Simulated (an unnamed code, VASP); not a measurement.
# GaB2As2: VASP beside the unnamed code

```xyz
5
Lattice="-2.1316 2.1316 3.8240 2.1316 -2.1316 3.8240 2.1316 2.1316 -3.8240" Properties=species:S:1:pos:R:3 pbc="T T T"
Ga    0.0000    0.0000    0.0000
B     0.0000    0.0000    2.9516
B     0.0000    0.0000    4.6963
As    0.0000    2.1316    1.9120
As    2.1316    0.0000    1.9120
```

Alike in both runs: functional PBE; k mesh 6 × 6 × 6; occupations gaussian, width 0.1 eV; no spin polarisation.

The unnamed code relaxed the structure, and its values are those at the end. VASP's run is a single point on that final structure, the one shown.

|  | VASP | unnamed code |
| --- | --- | --- |
| version | VASP 6.6.1 | unnamed code |
| potentials or method | VASP PAW PBE potentials, release 64 (Ga_d, B, As) | scalar-relativistic, plane waves, PAW |
| plane-wave cutoff (eV) | 520 | 420 |
| valence electrons in the cell | 29 | 49 |

|  | VASP | unnamed code | unnamed code less VASP |
| --- | --- | --- | --- |
| gap on the k mesh at the Fermi level (eV) | none | none | - |
| pressure (GPa) | 0.5 | 0.3 | -0.21 |
| rms of the force components (eV/Å) | 0.012 | 0.008 | -0.0039 |

A gap of «none» marks a metal or a gap that the smearing closes. VASP's potentials hold 29 valence electrons a cell and the unnamed code's 49, so a difference there can come from the potentials and not from the codes.

Time and hardware:

|  | VASP | unnamed code |
| --- | --- | --- |
| wall time | not given | 99 s |
| run on | 1 core | 1 thread |
| processor | Intel Xeon Platinum 8488C (Sapphire Rapids) | Intel Xeon at 2.5 GHz (Skylake/Cascade Lake) |
| launch command | `mpirun -np 1 vasp_std > vasp.out` | `dft run input.yaml --threads 1 --pin off --max-ram 2560MiB --backend cpu --events-out ev --progress --plain --runs-dir out` |

Each time is that of a single run on a shared host, so it is rough. The unnamed code's time covers its whole relaxation, of 9 steps. The unnamed code was a development build.
